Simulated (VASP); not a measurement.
InGa15As16 (a cell with a defect), 32 atoms in the cell. The cell holds a defect, 32 atoms: a = 9.812 Å, b = 9.812 Å, c = 9.812 Å, α = 109.47°, β = 109.47°, γ = 109.47°. 

| Quantity | Value |
| --- | --- |
| Program | VASP 6.6.1 |
| Task | single point |
| Functional | PBE |
| Potentials or basis | VASP PAW PBE potentials, release 64 (Ga_d, In_d, As) |
| Cutoff | 400 eV |
| k mesh | 1 × 1 × 1, shifted |
| Occupations | fermi-dirac, width 0.01 eV |
| Spin | no spin polarisation |
| Dipole correction | no |
| Charge | -1 |
| Further INCAR settings | LREAL = Auto; ALGO = Normal; EDIFF = 1e-06; NBANDS = 166; NELECT = 289.0 |

Potentials or basis: VASP PAW PBE potentials, release 64 (Ga_d, In_d, As).

The run is started by

```console
$ cat potpaw_PBE.64/Ga_d/POTCAR potpaw_PBE.64/In_d/POTCAR potpaw_PBE.64/As/POTCAR > POTCAR
$ mpirun -np 1 vasp_std > vasp.out
```

Hardware: 1 thread of Intel Xeon 8259CL, on a shared host.

Q: Estimate the wall time of this run.

A: Wall time 7 min on 1 thread of Intel Xeon 8259CL, with other jobs on the host, peak memory 0.61 GiB. Counts: scf iterations 17, k points 1.
